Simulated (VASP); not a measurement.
SiO2:

```
Si O
1.0
     7.08175    0.00000    0.00000
     0.00000    7.08175    0.00000
     0.00000    0.00000    7.08175
Si O
8 16
Direct
  0.97798 0.52202 0.47798
  0.52202 0.47798 0.97798
  0.47798 0.97798 0.52202
  0.02202 0.02202 0.02202
  0.71676 0.78324 0.21676
  0.78324 0.21676 0.71676
  0.21676 0.71676 0.78324
  0.28324 0.28324 0.28324
  0.86084 0.33646 0.53936
  0.36084 0.16354 0.46064
  0.13916 0.83646 0.96064
  0.16354 0.46064 0.36084
  0.96064 0.13916 0.83646
  0.46064 0.36084 0.16354
  0.33646 0.53936 0.86084
  0.53936 0.86084 0.33646
  0.15244 0.15244 0.15244
  0.34756 0.84756 0.65244
  0.65244 0.34756 0.84756
  0.84756 0.65244 0.34756
  0.63916 0.66354 0.03936
  0.03936 0.63916 0.66354
  0.66354 0.03936 0.63916
  0.83646 0.96064 0.13916
```

```yaml
Program: VASP 6.6.1
Task: relaxation of the atoms
Functional: PBE
Potentials_or_basis: VASP PAW PBE potentials, release 64 (Si, O)
Cutoff: 520 eV
k_mesh: 4 × 4 × 4
Occupations: fermi-dirac, width 0.01 eV
Spin: no spin polarisation
```

At the start: pressure 4.6 GPa; volume 14.80 Å³/atom.

Q: How do energy, volume and symmetry change on relaxing?

A: Over 13 steps the energy falls by 3.6 meV/atom at a fixed cell; space group P2_13 (No. 198, to 0.1 Å) before and after.

The path:
| step | energy change (eV) | largest force (eV/Å) | pressure (GPa) |
| --- | --- | --- | --- |
| 1 | 0.0000 | 0.2856 | 4.58 |
| 2 | -0.0374 | 0.1672 | 3.76 |
| 3 | -0.0554 | 0.2919 | 2.73 |
| 4 | -0.0545 | 0.6469 | 2.01 |
| 5 | -0.0641 | 0.2276 | 2.37 |
| 6 | -0.0731 | 0.2187 | 1.98 |
| 7 | -0.0741 | 0.3146 | 1.82 |
| 8 | -0.0792 | 0.2316 | 1.67 |
| 9 | -0.0860 | 0.0437 | 1.20 |
| 10 | -0.0860 | 0.0498 | 1.19 |
| 11 | -0.0863 | 0.0275 | 1.17 |
| 12 | -0.0864 | 0.0264 | 1.13 |
| 13 | -0.0866 | 0.0193 | 1.14 |

Final structure:
```
Si O
1.0
     7.08175    0.00000    0.00000
     0.00000    7.08175    0.00000
     0.00000    0.00000    7.08175
Si O
8 16
Direct
  0.97676 0.52324 0.47676
  0.52324 0.47676 0.97676
  0.47676 0.97676 0.52324
  0.02324 0.02324 0.02324
  0.71393 0.78607 0.21393
  0.78607 0.21393 0.71393
  0.21393 0.71393 0.78607
  0.28607 0.28607 0.28607
  0.86033 0.33308 0.53235
  0.36033 0.16692 0.46765
  0.13967 0.83308 0.96765
  0.16692 0.46765 0.36033
  0.96765 0.13967 0.83308
  0.46765 0.36033 0.16692
  0.33308 0.53235 0.86033
  0.53235 0.86033 0.33308
  0.15445 0.15445 0.15445
  0.34555 0.84555 0.65445
  0.65445 0.34555 0.84555
  0.84555 0.65445 0.34555
  0.63967 0.66692 0.03235
  0.03235 0.63967 0.66692
  0.66692 0.03235 0.63967
  0.83308 0.96765 0.13967
```

Run time: the PBE relaxation behind this (24 atoms in its input) took 17 min of wall time on 4 MPI ranks of Intel Xeon Platinum 8488C (Sapphire Rapids). The command was `mpirun -np 4 vasp_std > vasp.out`. The host was shared with other jobs.
